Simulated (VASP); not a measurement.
# Rb (Fm-3m) in VASP: notebook, part 3 of 4

VASP 6.6.1. The steps go on from the part before.

### Step 4. Electric field gradients, PBE

This run uses another cell than the first one, of 91.44 Å³/atom.

File INCAR:

```
  PREC = Accurate
  ENCUT = 520
  EDIFF = 1E-8
  ISMEAR = -1
  SIGMA = 0.03
  LREAL = False
  LASPH = True
  NELM = 100
  ALGO = Normal
  ISIF = 2
  LWAVE = False
  LCHARG = False
  GGA = PE
  LEFG = True
  NBANDS = 10
```

File KPOINTS:

```
regular mesh
0
Gamma
  11 11 11
```

File POSCAR:

```
Rb
1.0
    0.0000000000      3.5757758617      3.5757758617
    3.5757758617      0.0000000000      3.5757758617
    3.5757758617      3.5757758617      0.0000000000
Rb
1
Direct
    0.0000000000      0.0000000000      0.0000000000
```

Potentials or basis: VASP PAW PBE potentials, release 64 (Rb_sv).

Command:

```sh
cat potpaw_PBE.64/Rb_sv/POTCAR > POTCAR
mpirun -np 1 vasp_std > vasp.out
```

OUTCAR:

```text
PREC = Accurate
   ENCUT = 520
   EDIFF = 1E-8
   ISMEAR = -1
   LREAL = False
   LASPH = True
   NELM = 100
   ISIF = 2
   GGA = PE

 ion  position               nearest neighbor table
   1  0.000  0.000  0.000-

  LATTYP: Found a face centered cubic cell.
 ALAT       =     7.1515517234

  Lattice vectors:

 A1 = (   0.0000000000,   3.5757758617,   3.5757758617)
 A2 = (   3.5757758617,   0.0000000000,   3.5757758617)
 A3 = (   3.5757758617,   3.5757758617,   0.0000000000)

Analysis of symmetry for initial positions (statically):
=====================================================================
 Subroutine PRICEL returns:
 Original cell was already a primitive cell.

 Routine SETGRP: Setting up the symmetry group for a
 face centered cubic supercell.

 Subroutine GETGRP returns: Found 48 space group operations
 (whereof 48 operations were pure point group operations)
 out of a pool of 48 trial point group operations.

The static configuration has the point symmetry O_h .

Analysis of symmetry for dynamics (positions and initial velocities):
=====================================================================
 Subroutine PRICEL returns:
 Original cell was already a primitive cell.

 Routine SETGRP: Setting up the symmetry group for a
 face centered cubic supercell.

 Subroutine GETGRP returns: Found 48 space group operations
 (whereof 48 operations were pure point group operations)
 out of a pool of 48 trial point group operations.

The dynamic configuration has the point symmetry O_h .

 Subroutine INISYM returns: Found 48 space group operations
 (whereof 48 operations are pure point group operations),
 and found     1 'primitive' translations

----------------------------------------------------------------------------------------

                                     Primitive cell

  volume of cell :      91.4410

  direct lattice vectors                    reciprocal lattice vectors
     0.000000000  3.575775862  3.575775862    -0.139829793  0.139829793  0.139829793
     3.575775862  0.000000000  3.575775862     0.139829793 -0.139829793  0.139829793
     3.575775862  3.575775862  0.000000000     0.139829793  0.139829793 -0.139829793

  length of vectors
     5.056910720  5.056910720  5.056910720     0.242192307  0.242192307  0.242192307

  position of ions in fractional coordinates (direct lattice)
     0.000000000  0.000000000  0.000000000

  ion indices of the primitive-cell ions
   primitive index   ion index
                 1           1

----------------------------------------------------------------------------------------

 KPOINTS: regular mesh

Automatic generation of k-mesh.
 Grid dimensions read from file:
 generate k-points for:   11   11   11
[... 69 lines left out ...]
   NFREE  =      0    steps in history (QN), initial steepest desc. (CG)
   ISIF   =      2    stress and relaxation
   ISYM   =      2    0-nonsym 1-usesym 2-fastsym
   POTIM  = 0.5000    time-step for ionic-motion
   TEBEG  =    0.0;   TEEND  =   0.0 temperature during run
   PSTRESS=    0.0 pullay stress
   NELECT =       9.0000    total number of electrons
   NUPDOWN=      -1.0000    fix difference up-down
   EMIN   =  10.00;   EMAX   =-10.00  energy-range for DOS
   EFERMI =   0.00;   METHOD = LEGACY
   ISMEAR =    -1;   SIGMA  =   0.03  broadening in eV -4-tet -1-fermi 0-gaus
   EFERMI_NEDOS =   21; number of points for ismear=-14 and -15
   IALGO  =     38    algorithm
   IMIX   =      4    mixing-type and parameters
     AMIX     =   0.40;   BMIX     =  1.00
     AMIX_MAG =   1.60;   BMIX_MAG =  1.00
  volume/ion in A,a.u.               =      91.44       617.07
  Fermi-wavevector in a.u.,A,eV,Ry     =   0.755861  1.428371  7.773364  0.571326
  Thomas-Fermi vector in A             =   1.853851
   LORBIT       =      0    0 simple, 1 ext, 2 COOP (PROOUT), +10 PAW based schemes
   GGA     = PE    functional components
   LHFCALC =     F    Hartree Fock is set to
   AEXX    =    0.0000 exact exchange contribution
   IVDW    =     0    specifies the selected vdW correction
   LEPSILON=     F    determine dielectric tensor
   LRPA    =     F    only Hartree local field effects (RPA)
 non-spin polarized calculation
  energy-cutoff  :      520.00
  volume of cell :       91.44
 maximum number of plane-waves:      2482
 NGX is ok and might be reduce to    40
   NGX = 19   NGY = 19   NGZ = 19

 number of electron       9.0000000 magnetization

 Free energy of the ion-electron system (eV)
  ---------------------------------------------------
  ext. energy  EPLUGINS =         0.00000000
  ---------------------------------------------------
  free energy    TOTEN  =        -0.93744293 eV

  energy without entropy =       -0.93443879  energy(sigma->0) =       -0.93594086

 E-fermi :   0.0255     XC(G=0):  -5.4539

 val. band max:       -0.0129923160   @ k =  -0.2727   0.2727   0.0000
 cond. band min:       0.0535911569   @ k =  -0.2727   0.2727   0.0909
 fundamental gap:      0.0665834729
 Fermi energy:         0.0255359344

 k-point     1 :       0.0000    0.0000    0.0000
  band No.  band energies     occupation
      1     -28.8993      2.00000
      2     -12.9431      2.00000
      3     -12.9431      2.00000
      4     -12.9431      2.00000
      5      -1.9653      2.00000
      6       3.5901      0.00000
      7       3.5901      0.00000
      8       3.5901      0.00000
      9       4.9194      0.00000
     10       4.9194      0.00000
[... 287 lines left out ...]
 k-point    24 :      -0.1818    0.1818    0.0000
  band No.  band energies     occupation
      1     -28.8968      2.00000
      2     -12.9942      2.00000
      3     -12.9647      2.00000
      4     -12.9496      2.00000
      5      -1.0351      2.00000
      6       2.2822      0.00000
      7       2.9121      0.00000
      8       3.9666      0.00000
      9       4.1752      0.00000
     10       5.3059      0.00000

 [... further k-points ...]

------------------------ aborting loop because EDIFF is reached ----------------------------------------

  FORCE on cell =-STRESS in cart. coord.  units (eV):
  Direction    XX          YY          ZZ          XY          YZ          ZX
  --------------------------------------------------------------------------------------
  -------------------------------------------------------------------------------------
  Total       -0.0036289     -0.0036289     -0.0036289      0.0000000      0.0000000     -0.0000000
  in kB       -0.0635834     -0.0635834     -0.0635834      0.0000000      0.0000000     -0.0000000
  external PRESSURE =      -0.0635834 kB  Pullay stress =       0.0000000 kB

 VOLUME and BASIS-vectors are now :
 -----------------------------------------------------------------------------
  energy-cutoff  :      520.00
  volume of cell :       91.44
      direct lattice vectors                 reciprocal lattice vectors
     0.000000000  3.575775862  3.575775862    -0.139829793  0.139829793  0.139829793
     3.575775862  0.000000000  3.575775862     0.139829793 -0.139829793  0.139829793
     3.575775862  3.575775862  0.000000000     0.139829793  0.139829793 -0.139829793

 POSITION                                       TOTAL-FORCE (eV/Angst)
 -----------------------------------------------------------------------------------
      0.00000      0.00000      0.00000         0.000000      0.000000      0.000000
 -----------------------------------------------------------------------------------
    total drift:                               -0.000000     -0.000000     -0.000000

  FREE ENERGIE OF THE ION-ELECTRON SYSTEM (eV)
  ---------------------------------------------------
  free  energy   TOTEN  =        -0.9374429348 eV

  energy  without entropy=       -0.9344387920  energy(sigma->0) =       -0.93594086

 Electric field gradients (V/A^2)
---------------------------------------------------------------------
 ion       V_xx      V_yy      V_zz      V_xy      V_xz      V_yz
---------------------------------------------------------------------
   1      -0.000     0.000    -0.000     0.000     0.000     0.000
---------------------------------------------------------------------

 Electric field gradients after diagonalization (V/A^2)
 (convention: |V_zz| > |V_xx| > |V_yy|)
----------------------------------------------------------------------
 ion       V_xx      V_yy      V_zz     asymmetry (V_yy - V_xx)/ V_zz
----------------------------------------------------------------------
   1      -0.000    -0.000     0.000       0.000
----------------------------------------------------------------------

           NMR quadrupolar parameters

 Cq : quadrupolar parameter    Cq=e*Q*V_zz/h
 eta: asymmetry parameters     (V_yy - V_xx)/ V_zz
 Q  : nuclear electric quadrupole moment in mb (millibarn)
----------------------------------------------------------------------
 ion       Cq(MHz)       eta       Q (mb)
----------------------------------------------------------------------
   1       0.000       0.000       1.000
----------------------------------------------------------------------
```

OSZICAR:

```text
N       E                     dE             d eps       ncg     rms          rms(c)
DAV:   1     0.420700499517E+02    0.42070E+02   -0.32961E+03  1120   0.657E+02
DAV:   2     0.184873106155E+01   -0.40221E+02   -0.39375E+02  1250   0.124E+02
DAV:   3    -0.819847225109E+00   -0.26686E+01   -0.26533E+01  1530   0.323E+01
DAV:   4    -0.933421816321E+00   -0.11357E+00   -0.11344E+00  1568   0.561E+00
DAV:   5    -0.936043186973E+00   -0.26214E-02   -0.26212E-02  1540   0.718E-01    0.121E+00
DAV:   6    -0.936518820581E+00   -0.47563E-03   -0.18045E-03  1546   0.248E-01    0.728E-01
DAV:   7    -0.937331207094E+00   -0.81239E-03   -0.29843E-03  1326   0.316E-01    0.450E-02
DAV:   8    -0.937433875289E+00   -0.10267E-03   -0.11855E-04  1332   0.897E-02    0.175E-02
DAV:   9    -0.937443238952E+00   -0.93637E-05   -0.90531E-06  1450   0.230E-02    0.505E-03
DAV:  10    -0.937442828967E+00    0.40998E-06   -0.37274E-06  1604   0.104E-02    0.115E-03
DAV:  11    -0.937442909483E+00   -0.80516E-07   -0.19495E-07  1510   0.270E-03    0.716E-04
DAV:  12    -0.937442930175E+00   -0.20692E-07   -0.35712E-08  1304   0.740E-04    0.303E-04
DAV:  13    -0.937442934751E+00   -0.45759E-08   -0.11240E-09   790   0.204E-04
   1 F= -.93744293E+00 E0= -.93594086E+00  d E =-.300414E-02
```

Run time: 43 s. Hardware: 1 thread of Intel Xeon Platinum 8488C (Sapphire Rapids), shared host; peak memory 0.24 GiB.

What came out:

- Free energy: -0.9374 eV
- Pressure: 0.0 GPa
- Band gap on the k mesh: zero (an odd number of electrons rules out a gap without spin polarisation)
- Largest electric field gradient by atom: under 0.05 V/Å² on every atom

Levels at points of the mesh, in eV from the Fermi level:
```tsv
k point	band 1	band 2	band 3	band 4	band 5	band 6	band 7	band 8	band 9	band 10
(0.00, 0.00, 0.00)	-28.92	-12.97	-12.97	-12.97	-1.99	3.56	3.56	3.56	4.89	4.89
```

(Continued in part 4 of 4.)

The gap in the log of VASP goes by the Fermi energy; the results here count the filled bands.